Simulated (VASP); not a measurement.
A run of VASP 6.6.1 is set up as follows.

Contents of INCAR:

```
SYSTEM = Cs3N
PREC = Accurate
ENCUT = 600
EDIFF = 1E-6
ISMEAR = 0
SIGMA = 0.1
LREAL = .FALSE.
LASPH = .TRUE.
NELM = 200
ALGO = Normal
ISIF = 2
LWAVE = .FALSE.
LCHARG = .TRUE.
ISPIN = 2
MAGMOM = 0 0 0 0.5
LORBIT = 11
GGA = PE
LVHAR = .TRUE.
NBANDS = 28
GGA_COMPAT = .FALSE.
KPAR = 4
```

Contents of KPOINTS:

```
regular mesh
0
G
  14 14 14
  0 0 0
```

POSCAR

```
Cs3N
1.0
   -2.9022642042      2.9022642042      4.2701828130
    2.9022642042     -2.9022642042      4.2701828130
    2.9022642042      2.9022642042     -4.2701828130
Cs N
3 1
Direct
    0.5000000000      0.5000000000      0.0000000000
    0.2500000000      0.7500000000      0.5000000000
    0.7500000000      0.2500000000      0.5000000000
    0.0000000000      0.0000000000      0.0000000000
```

Potentials or basis: VASP PAW PBE potentials, release 64 (Cs_sv, N).

Command:

```sh
$ cat potpaw_PBE.64/Cs_sv/POTCAR potpaw_PBE.64/N/POTCAR > POTCAR
$ mpirun -np 4 vasp_std > vasp.out
```

Question: Estimate the pressure.

Answer: 0.1 GPa.

Question: Predict the net moment.

Answer: 0.00 μB per cell.

Run time: the PBE single point behind this (4 atoms in its input) needed 14 min of wall time on 4 MPI ranks of Intel Xeon Platinum 8259CL (Skylake/Cascade Lake). The host was shared with other jobs.
